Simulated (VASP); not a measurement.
# Nb (Im-3m) in VASP: further runs, part 2 of 3

VASP 6.6.1.

### 4 Electric field gradients, PBE

File INCAR:

```
SYSTEM = Nb
ALGO = Normal ; EDIFF = 1E-8
ENCUT = 520 ; GGA = PE
ISIF = 2 ; ISMEAR = -1
LASPH = .True. ; LCHARG = .False.
LEFG = .True. ; LREAL = .False.
LWAVE = .False. ; NBANDS = 12
NELM = 100 ; PREC = Accurate
SIGMA = 0.08
```

File KPOINTS:

```
k-points
0
Gamma
  16 16 16
  0 0 0
```

File POSCAR:

```
Nb
1.0
   -1.6549121188      1.6549121188      1.6549121188
    1.6549121188     -1.6549121188      1.6549121188
    1.6549121188      1.6549121188     -1.6549121188
Nb
1
Direct
    0.0000000000      0.0000000000      0.0000000000
```

Potentials or basis: VASP PAW PBE potentials, release 64 (Nb_sv).

On the command line:

```
cat potpaw_PBE.64/Nb_sv/POTCAR > POTCAR
mpirun -np 1 vasp_std > vasp.out
```

OUTCAR:

```text
SYSTEM = Nb
   EDIFF = 1E-8
   ENCUT = 520
   GGA = PE
   ISIF = 2
   ISMEAR = -1
   LASPH = .True.
   LREAL = .False.
   NELM = 100
   PREC = Accurate

 ion  position               nearest neighbor table
   1  0.000  0.000  0.000-

  LATTYP: Found a body centered cubic cell.
 ALAT       =     3.3098242376

  Lattice vectors:

 A1 = (  -1.6549121188,   1.6549121188,   1.6549121188)
 A2 = (   1.6549121188,  -1.6549121188,   1.6549121188)
 A3 = (   1.6549121188,   1.6549121188,  -1.6549121188)

Analysis of symmetry for initial positions (statically):
=====================================================================
 Subroutine PRICEL returns:
 Original cell was already a primitive cell.

 Routine SETGRP: Setting up the symmetry group for a
 body centered cubic supercell.

 Subroutine GETGRP returns: Found 48 space group operations
 (whereof 48 operations were pure point group operations)
 out of a pool of 48 trial point group operations.

The static configuration has the point symmetry O_h .

Analysis of symmetry for dynamics (positions and initial velocities):
=====================================================================
 Subroutine PRICEL returns:
 Original cell was already a primitive cell.

 Routine SETGRP: Setting up the symmetry group for a
 body centered cubic supercell.

 Subroutine GETGRP returns: Found 48 space group operations
 (whereof 48 operations were pure point group operations)
 out of a pool of 48 trial point group operations.

The dynamic configuration has the point symmetry O_h .

 Subroutine INISYM returns: Found 48 space group operations
 (whereof 48 operations are pure point group operations),
 and found     1 'primitive' translations

----------------------------------------------------------------------------------------

                                     Primitive cell

  volume of cell :      18.1295

  direct lattice vectors                    reciprocal lattice vectors
    -1.654912119  1.654912119  1.654912119     0.000000000  0.302130847  0.302130847
     1.654912119 -1.654912119  1.654912119     0.302130847  0.000000000  0.302130847
     1.654912119  1.654912119 -1.654912119     0.302130847  0.302130847  0.000000000

  length of vectors
     2.866391872  2.866391872  2.866391872     0.427277541  0.427277541  0.427277541

  position of ions in fractional coordinates (direct lattice)
     0.000000000  0.000000000  0.000000000

  ion indices of the primitive-cell ions
   primitive index   ion index
                 1           1

----------------------------------------------------------------------------------------

 KPOINTS: k-points

Automatic generation of k-mesh.
 Grid dimensions read from file:
 generate k-points for:   16   16   16

 Generating k-lattice:

  Cartesian coordinates                     Fractional coordinates (reciprocal lattice)
     0.000000000  0.018883178  0.018883178     0.062500000  0.000000000  0.000000000
[... 68 lines left out ...]
   TEBEG  =    0.0;   TEEND  =   0.0 temperature during run
   PSTRESS=    0.0 pullay stress
   NELECT =      13.0000    total number of electrons
   NUPDOWN=      -1.0000    fix difference up-down
   EMIN   =  10.00;   EMAX   =-10.00  energy-range for DOS
   EFERMI =   0.00;   METHOD = LEGACY
   ISMEAR =    -1;   SIGMA  =   0.08  broadening in eV -4-tet -1-fermi 0-gaus
   EFERMI_NEDOS =   21; number of points for ismear=-14 and -15
   IALGO  =     38    algorithm
   IMIX   =      4    mixing-type and parameters
     AMIX     =   0.40;   BMIX     =  1.00
     AMIX_MAG =   1.60;   BMIX_MAG =  1.00
  volume/ion in A,a.u.               =      18.13       122.34
  Fermi-wavevector in a.u.,A,eV,Ry     =   1.465304  2.769023 29.213277  2.147115
  Thomas-Fermi vector in A             =   2.581177
   LORBIT       =      0    0 simple, 1 ext, 2 COOP (PROOUT), +10 PAW based schemes
   GGA     = PE    functional components
[... 5 lines left out ...]
 non-spin polarized calculation
  energy-cutoff  :      520.00
  volume of cell :       18.13
 maximum number of plane-waves:       496
 NGX is ok and might be reduce to    24
   NGX = 11   NGY = 11   NGZ = 11

 number of electron      13.0000000 magnetization

 Free energy of the ion-electron system (eV)
  ---------------------------------------------------
  ext. energy  EPLUGINS =         0.00000000
  ---------------------------------------------------
  free energy    TOTEN  =       -10.23285012 eV

  energy without entropy =      -10.20186500  energy(sigma->0) =      -10.21735756

 E-fermi :  11.1024     XC(G=0): -12.4657

 val. band max:       11.0935789905   @ k =   0.1250   0.0000   0.0000
 cond. band min:      11.1054226547   @ k =  -0.1250   0.1875   0.0625
 fundamental gap:      0.0118436641
 Fermi energy:        11.1023751401

 k-point     1 :       0.0000    0.0000    0.0000
  band No.  band energies     occupation
      1     -43.2823      2.00000
      2     -18.5936      2.00000
      3     -18.5936      2.00000
      4     -18.5936      2.00000
      5       5.1548      2.00000
      6      11.4601      0.02261
      7      11.4601      0.02261
      8      11.4601      0.02261
      9      14.3479      0.00000
     10      14.3479      0.00000
     11      25.2901      0.00000
     12      25.2901      0.00000
[... 331 lines left out ...]
 k-point    24 :       0.2500    0.1875    0.0000
  band No.  band energies     occupation
      1     -43.0712      2.00000
      2     -19.6370      2.00000
      3     -19.0240      2.00000
      4     -18.7089      2.00000
      5       8.3769      2.00000
      6       9.8175      2.00000
      7      10.6610      1.99200
      8      13.7810      0.00000
      9      15.1067      0.00000
     10      16.9610      0.00000
     11      24.0658      0.00000
     12      25.6721      0.00000

 [... further k-points ...]

------------------------ aborting loop because EDIFF is reached ----------------------------------------

  FORCE on cell =-STRESS in cart. coord.  units (eV):
  Direction    XX          YY          ZZ          XY          YZ          ZX
  --------------------------------------------------------------------------------------
  -------------------------------------------------------------------------------------
  Total       -0.0368046     -0.0368046     -0.0368046      0.0000000      0.0000000     -0.0000000
  in kB       -3.2525806     -3.2525806     -3.2525806      0.0000000      0.0000000     -0.0000000
  external PRESSURE =      -3.2525806 kB  Pullay stress =       0.0000000 kB

 VOLUME and BASIS-vectors are now :
 -----------------------------------------------------------------------------
  energy-cutoff  :      520.00
  volume of cell :       18.13
      direct lattice vectors                 reciprocal lattice vectors
    -1.654912119  1.654912119  1.654912119     0.000000000  0.302130847  0.302130847
     1.654912119 -1.654912119  1.654912119     0.302130847  0.000000000  0.302130847
     1.654912119  1.654912119 -1.654912119     0.302130847  0.302130847  0.000000000

 POSITION                                       TOTAL-FORCE (eV/Angst)
 -----------------------------------------------------------------------------------
      0.00000      0.00000      0.00000         0.000000      0.000000      0.000000
 -----------------------------------------------------------------------------------
    total drift:                                0.000000      0.000000      0.000000

  FREE ENERGIE OF THE ION-ELECTRON SYSTEM (eV)
  ---------------------------------------------------
  free  energy   TOTEN  =       -10.2328501174 eV

  energy  without entropy=      -10.2018649964  energy(sigma->0) =      -10.21735756

 Electric field gradients (V/A^2)
---------------------------------------------------------------------
 ion       V_xx      V_yy      V_zz      V_xy      V_xz      V_yz
---------------------------------------------------------------------
   1       0.000     0.000     0.000    -0.000    -0.000    -0.000
---------------------------------------------------------------------

 Electric field gradients after diagonalization (V/A^2)
 (convention: |V_zz| > |V_xx| > |V_yy|)
----------------------------------------------------------------------
 ion       V_xx      V_yy      V_zz     asymmetry (V_yy - V_xx)/ V_zz
----------------------------------------------------------------------
   1       0.000     0.000    -0.000       0.000
----------------------------------------------------------------------

           NMR quadrupolar parameters

 Cq : quadrupolar parameter    Cq=e*Q*V_zz/h
 eta: asymmetry parameters     (V_yy - V_xx)/ V_zz
 Q  : nuclear electric quadrupole moment in mb (millibarn)
----------------------------------------------------------------------
 ion       Cq(MHz)       eta       Q (mb)
----------------------------------------------------------------------
   1      -0.000       0.000       1.000
----------------------------------------------------------------------
```

It took 12 s on 1 thread of Intel Xeon 6975P-C (Granite Rapids), shared host; peak memory 0.15 GiB.

Results:

```
Free energy : -10.2329 eV
Pressure    : -0.3 GPa
```

Caveat: without QUAD_EFG the Cq values of the log hold for a quadrupole moment of 1 mb, not for the nuclei.

### 5 Electric field gradients, r2SCAN

POSCAR is that of step 4.

File INCAR.step1:

```
ALGO = Normal
EDIFF = 1E-4
ENCUT = 520
GGA = PE
ISMEAR = -1
LASPH = T
LCHARG = F
LREAL = F
LWAVE = T
NBANDS = 12
NELM = 60
PREC = Accurate
SIGMA = 0.08
```

File INCAR.step2:

```
ALGO = Normal
EDIFF = 1E-8
ENCUT = 520
ISIF = 2
ISMEAR = -1
ISTART = 1
LASPH = T
LCHARG = F
LEFG = T
LMIXTAU = T
LREAL = F
LWAVE = F
METAGGA = R2SCAN
NBANDS = 12
NELM = 60
PREC = Accurate
SIGMA = 0.08
```

File KPOINTS:

```
k-points
0
Gamma
  16 16 16
```

Potentials or basis: VASP PAW PBE potentials, release 64 (Nb_sv).

On the command line:

```
cat potpaw_PBE.64/Nb_sv/POTCAR > POTCAR
cp INCAR.step1 INCAR
mpirun -np 1 vasp_std > vasp.out
cp INCAR.step2 INCAR
mpirun -np 1 vasp_std > vasp.out
```

OUTCAR:

```text
EDIFF = 1E-8
   ENCUT = 520
   ISIF = 2
   ISMEAR = -1
   ISTART = 1
   LASPH = T
   LREAL = F
   METAGGA = R2SCAN
   NELM = 60
   PREC = Accurate

 ion  position               nearest neighbor table
   1  0.000  0.000  0.000-

  LATTYP: Found a body centered cubic cell.
 ALAT       =     3.3098242376

  Lattice vectors:

 A1 = (  -1.6549121188,   1.6549121188,   1.6549121188)
 A2 = (   1.6549121188,  -1.6549121188,   1.6549121188)
 A3 = (   1.6549121188,   1.6549121188,  -1.6549121188)

Analysis of symmetry for initial positions (statically):
=====================================================================
 Subroutine PRICEL returns:
 Original cell was already a primitive cell.

 Routine SETGRP: Setting up the symmetry group for a
 body centered cubic supercell.

 Subroutine GETGRP returns: Found 48 space group operations
 (whereof 48 operations were pure point group operations)
 out of a pool of 48 trial point group operations.

The static configuration has the point symmetry O_h .

Analysis of symmetry for dynamics (positions and initial velocities):
=====================================================================
 Subroutine PRICEL returns:
 Original cell was already a primitive cell.

 Routine SETGRP: Setting up the symmetry group for a
 body centered cubic supercell.

 Subroutine GETGRP returns: Found 48 space group operations
 (whereof 48 operations were pure point group operations)
 out of a pool of 48 trial point group operations.

The dynamic configuration has the point symmetry O_h .

 Subroutine INISYM returns: Found 48 space group operations
 (whereof 48 operations are pure point group operations),
 and found     1 'primitive' translations

----------------------------------------------------------------------------------------

                                     Primitive cell

  volume of cell :      18.1295

  direct lattice vectors                    reciprocal lattice vectors
    -1.654912119  1.654912119  1.654912119     0.000000000  0.302130847  0.302130847
     1.654912119 -1.654912119  1.654912119     0.302130847  0.000000000  0.302130847
     1.654912119  1.654912119 -1.654912119     0.302130847  0.302130847  0.000000000

  length of vectors
     2.866391872  2.866391872  2.866391872     0.427277541  0.427277541  0.427277541

  position of ions in fractional coordinates (direct lattice)
     0.000000000  0.000000000  0.000000000

  ion indices of the primitive-cell ions
   primitive index   ion index
                 1           1

----------------------------------------------------------------------------------------

 KPOINTS: k-points

Automatic generation of k-mesh.
 Grid dimensions read from file:
 generate k-points for:   16   16   16

 Generating k-lattice:

  Cartesian coordinates                     Fractional coordinates (reciprocal lattice)
[... 72 lines left out ...]
   NUPDOWN=      -1.0000    fix difference up-down
   EMIN   =  10.00;   EMAX   =-10.00  energy-range for DOS
   EFERMI =   0.00;   METHOD = LEGACY
   ISMEAR =    -1;   SIGMA  =   0.08  broadening in eV -4-tet -1-fermi 0-gaus
   EFERMI_NEDOS =   21; number of points for ismear=-14 and -15
   IALGO  =     38    algorithm
   IMIX   =      4    mixing-type and parameters
     AMIX     =   0.40;   BMIX     =  1.00
     AMIX_MAG =   1.60;   BMIX_MAG =  1.00
  volume/ion in A,a.u.               =      18.13       122.34
  Fermi-wavevector in a.u.,A,eV,Ry     =   1.465304  2.769023 29.213277  2.147115
  Thomas-Fermi vector in A             =   2.581177
   LORBIT       =      0    0 simple, 1 ext, 2 COOP (PROOUT), +10 PAW based schemes
   METAGGA = R2SCAN    functional components
   LHFCALC =     F    Hartree Fock is set to
   AEXX    =    0.0000 exact exchange contribution
   IVDW    =     0    specifies the selected vdW correction
   LEPSILON=     F    determine dielectric tensor
   LRPA    =     F    only Hartree local field effects (RPA)
 non-spin polarized calculation
  energy-cutoff  :      520.00
  volume of cell :       18.13
 maximum number of plane-waves:       496
 NGX is ok and might be reduce to    24
   NGX = 11   NGY = 11   NGZ = 11

 number of electron      13.0000000 magnetization

 Free energy of the ion-electron system (eV)
  ---------------------------------------------------
  ext. energy  EPLUGINS =         0.00000000
  ---------------------------------------------------
  free energy    TOTEN  =       -24.85727981 eV

  energy without entropy =      -24.82753848  energy(sigma->0) =      -24.84240915

 E-fermi :  11.0629     XC(G=0): -13.5877

 val. band max:       11.0590329163   @ k =  -0.2500   0.3125   0.1250
 cond. band min:      11.0926118871   @ k =  -0.4375   0.5000   0.1875
 fundamental gap:      0.0335789708
 Fermi energy:        11.0629250646

 k-point     1 :       0.0000    0.0000    0.0000
  band No.  band energies     occupation
      1     -45.1102      2.00000
      2     -19.6647      2.00000
      3     -19.6647      2.00000
      4     -19.6647      2.00000
      5       4.7706      2.00000
      6      11.4946      0.00903
      7      11.4946      0.00903
      8      11.4946      0.00903
      9      14.5980      0.00000
     10      14.5980      0.00000
     11      25.9050      0.00000
     12      25.9050      0.00000
[... 331 lines left out ...]
 k-point    24 :       0.2500    0.1875    0.0000
  band No.  band energies     occupation
      1     -44.8788      2.00000
      2     -20.7789      2.00000
      3     -20.1221      2.00000
      4     -19.7871      2.00000
      5       8.1874      2.00000
      6       9.7220      2.00000
      7      10.5751      1.99551
      8      13.9597      0.00000
      9      15.3814      0.00000
     10      17.1966      0.00000
     11      24.7067      0.00000
     12      26.2755      0.00000

 [... further k-points ...]

------------------------ aborting loop because EDIFF is reached ----------------------------------------

  FORCE on cell =-STRESS in cart. coord.  units (eV):
  Direction    XX          YY          ZZ          XY          YZ          ZX
  --------------------------------------------------------------------------------------
  -------------------------------------------------------------------------------------
  Total       -0.1519029     -0.1519029     -0.1519029      0.0000000     -0.0000000     -0.0000000
  in kB      -13.4243026    -13.4243026    -13.4243026      0.0000000     -0.0000000     -0.0000000
  external PRESSURE =     -13.4243026 kB  Pullay stress =       0.0000000 kB

 VOLUME and BASIS-vectors are now :
 -----------------------------------------------------------------------------
  energy-cutoff  :      520.00
  volume of cell :       18.13
      direct lattice vectors                 reciprocal lattice vectors
    -1.654912119  1.654912119  1.654912119     0.000000000  0.302130847  0.302130847
     1.654912119 -1.654912119  1.654912119     0.302130847  0.000000000  0.302130847
     1.654912119  1.654912119 -1.654912119     0.302130847  0.302130847  0.000000000

 POSITION                                       TOTAL-FORCE (eV/Angst)
 -----------------------------------------------------------------------------------
      0.00000      0.00000      0.00000        -0.000000      0.000000     -0.000000
 -----------------------------------------------------------------------------------
    total drift:                                0.000000      0.000000      0.000000

  FREE ENERGIE OF THE ION-ELECTRON SYSTEM (eV)
  ---------------------------------------------------
  free  energy   TOTEN  =       -24.8572798097 eV

  energy  without entropy=      -24.8275384825  energy(sigma->0) =      -24.84240915

 Electric field gradients (V/A^2)
---------------------------------------------------------------------
 ion       V_xx      V_yy      V_zz      V_xy      V_xz      V_yz
---------------------------------------------------------------------
   1       0.000    -0.000    -0.000    -0.000    -0.000    -0.000
---------------------------------------------------------------------

 Electric field gradients after diagonalization (V/A^2)
 (convention: |V_zz| > |V_xx| > |V_yy|)
----------------------------------------------------------------------
 ion       V_xx      V_yy      V_zz     asymmetry (V_yy - V_xx)/ V_zz
----------------------------------------------------------------------
   1       0.000     0.000    -0.000       0.000
----------------------------------------------------------------------

           NMR quadrupolar parameters

 Cq : quadrupolar parameter    Cq=e*Q*V_zz/h
 eta: asymmetry parameters     (V_yy - V_xx)/ V_zz
 Q  : nuclear electric quadrupole moment in mb (millibarn)
----------------------------------------------------------------------
 ion       Cq(MHz)       eta       Q (mb)
----------------------------------------------------------------------
   1      -0.000       0.000       1.000
----------------------------------------------------------------------
```

OUTCAR.step1:

```text
EDIFF = 1E-4
   ENCUT = 520
   GGA = PE
   ISMEAR = -1
   LASPH = T
   LREAL = F
[... 574 lines left out ...]

 POSITION                                       TOTAL-FORCE (eV/Angst)
 -----------------------------------------------------------------------------------
      0.00000      0.00000      0.00000         0.000000      0.000000     -0.000000
 -----------------------------------------------------------------------------------
    total drift:                                0.000000      0.000000     -0.000000

  FREE ENERGIE OF THE ION-ELECTRON SYSTEM (eV)
  ---------------------------------------------------
  free  energy   TOTEN  =       -10.2328397121 eV

  energy  without entropy=      -10.2018563611  energy(sigma->0) =      -10.21734804
```

Wall time 46 s (1 thread of Intel Xeon 6975P-C (Granite Rapids), shared host); peak memory 0.16 GiB.

Results:

| Property | Result |
| --- | --- |
| Free energy | -24.8573 eV |
| Pressure | -1.3 GPa |

Levels at points of the mesh, in eV from the Fermi level:
| k point | band 2 | band 3 | band 4 | band 5 | band 6 | band 7 | band 8 | band 9 | band 10 | band 11 |
| --- | --- | --- | --- | --- | --- | --- | --- | --- | --- | --- |
| (0.00, 0.00, 0.00) | -30.73 | -30.73 | -30.73 | -6.29 | 0.43 | 0.43 | 0.43 | 3.54 | 3.54 | 14.84 |
| (0.50, 0.00, 0.00) | -32.15 | -31.17 | -30.74 | -3.89 | -1.70 | 2.20 | 3.55 | 4.27 | 6.59 | 12.12 |
| (0.50, 0.50, 0.50) | -31.69 | -31.69 | -31.69 | -3.86 | -3.86 | 5.81 | 5.81 | 5.81 | 9.45 | 9.45 |

Caveat: without QUAD_EFG the Cq values of the log hold for a quadrupole moment of 1 mb, not for the nuclei; the PAW data sets were made with another functional, which shifts forces and pressure a little.

[end of part 2 of 3]
